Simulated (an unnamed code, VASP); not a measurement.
**Two plane-wave programs on AgBr**

INCAR

```
SYSTEM = AgBr
PREC = Accurate
ENCUT = 500
EDIFF = 1E-6
ISMEAR = -1
SIGMA = 0.05
LREAL = .FALSE.
LASPH = .TRUE.
NELM = 120
ALGO = Normal
ISIF = 2
LWAVE = .FALSE.
LCHARG = .TRUE.
GGA = B5
ALDAX = 1.0
AGGAX = 1.0
AGGAC = 1.0
ALDAC = 0.0
IVDW = 13
VDW_S6 = 1.0
VDW_S8 = 2.34076671
VDW_A1 = 0.44488865
VDW_A2 = 4.0933009
LELF = .TRUE.
LVHAR = .TRUE.
NBANDS = 16
GGA_COMPAT = .FALSE.
```

KPOINTS

```
regular mesh
0
G
  8 8 8
  0 0 0
```

Contents of POSCAR:

```
AgBr
1.0
    0.0000000000      2.9264417423      2.9264417423
    2.9264417423      0.0000000000      2.9264417423
    2.9264417423      2.9264417423      0.0000000000
Ag Br
1 1
Direct
    0.0000000000      0.0000000000      0.0000000000
    0.5000000000      0.5000000000      0.5000000000
```

Contents of input.yaml:

```yaml
crystal:
  lattice:
    - [0.0, 2.9264417423, 2.9264417423]
    - [2.9264417423, 0.0, 2.9264417423]
    - [2.9264417423, 2.9264417423, 0.0]
  atoms:
    - { symbol: Ag, position: [0.0, 0.0, 0.0] }
    - { symbol: Br, position: [0.5, 0.5, 0.5] }
hamiltonian:
  xc: blyp
  pseudopotentials: { kind: paw }
  dispersion: d4
kpoints:
  mp_grid: { grid: [8, 8, 8] }
scf:
  occupations: { method: fermi_dirac, width: 0.05 }
output:
  forces: true
  stress: true
  eigenvalues: true
```

Alike in both runs: task single point; functional BLYP; dispersion D4; k mesh 8 × 8 × 8; occupations fermi-dirac, width 0.05 eV; no spin polarisation.

|  | VASP | unnamed code |
| --- | --- | --- |
| version | VASP 6.6.1 | unnamed code |
| potentials or method | VASP PAW PBE potentials, release 64 (Ag, Br) | unnamed-code PAW |
| plane-wave cutoff (eV) | 500 | 420 |
| valence electrons in the cell | 18 | 26 |

```csv
,VASP,unnamed code,unnamed code less VASP
gap on the k mesh at the Fermi level (eV),0.75,0.73,-0.025
least direct gap on the mesh (eV),2.45,2.42,-0.031
pressure (GPa),-1.3,-1.4,-0.05
```

VASP's potentials were made for PBE, not for BLYP. VASP's potentials hold 18 valence electrons a cell and the unnamed code's 26, so a difference there can come from the potentials and not from the codes.

Cost of the runs:

|  | VASP | unnamed code |
| --- | --- | --- |
| wall time | not given | 0.99 s |
| run on | 1 core | 2 threads |
| processor | Intel Xeon 8259CL | AMD EPYC 7B13 (Zen 3) |
| launch command | `mpirun -np 1 vasp_std > vasp.out` | `dft run input.yaml --threads 2 --pin off --max-ram 5120MiB --backend cpu --events-out ev --progress --plain --runs-dir out` |

Each time is that of a single run on a host shared with other jobs, which can slow it. A run may also have computed things that aren't shown. The unnamed code was a development build. These times show the scale of the cost.
